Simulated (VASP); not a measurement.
Set up this calculation in VASP 6.6.1, as the native input.

| Quantity | Value |
| --- | --- |
| Task | single point |
| Functional | LDA |
| Potentials or basis | VASP PAW LDA potentials, release 64 (Zn, F, Br) |
| Cutoff | 520 eV |
| k mesh | 12 × 12 × 1 |
| Occupations | gaussian, width 0.01 eV |
| Spin | no spin polarisation |
| Dipole correction | yes |
| Further INCAR settings | ALGO = Normal; EDIFF = 1e-06; NBANDS = 20 |

The structure of ZnBrF lies in POSCAR:

```
ZnBrF
1.0
    3.4791894028      0.0000000000      0.0000000000
   -1.7395947014      3.0130664074      0.0000000000
    0.0000000000      0.0000000000     28.5939098752
Zn F Br
1 1 1
Direct
    0.0000000000      0.0000000000      0.3227560386
    0.3333333333      0.6666666667      0.3527449043
    0.6666666667      0.3333333333      0.2687560726
```

The input as run:

INCAR

```
SYSTEM = ZnBrF
PREC = Accurate ; ENCUT = 520
EDIFF = 1E-6 ; ISMEAR = 0
SIGMA = 0.01 ; LREAL = .False.
LASPH = .True. ; NELM = 80
ALGO = Normal ; ISIF = 2
LWAVE = .False. ; LCHARG = .True.
LDIPOL = .True. ; IDIPOL = 3
DIPOL = 0.5 0.5 0.315 ; GGA = CA
LELF = .True. ; LVHAR = .True.
LVACPOTAV = .True. ; NBANDS = 20
```

KPOINTS

```
regular mesh
0
Gamma
  12 12 1
  0 0 0
```

Potentials or basis: VASP PAW LDA potentials, release 64 (Zn, F, Br).

Launch:

```bash
$ cat potpaw_LDA.64/Zn/POTCAR potpaw_LDA.64/F/POTCAR potpaw_LDA.64/Br/POTCAR > POTCAR
$ mpirun -np 1 vasp_std > vasp.out
```

It gave:

```
Largest force                          : 0.357 eV/Å
Band gap on the k mesh                 : 2.19 eV, direct
Ionisation potential of the upper face : 6.70 eV
```

Wall time 100 s on 1 thread of AMD EPYC 9R45 96-Core Processor (Zen 5) (shared host), peak memory 0.36 GiB.
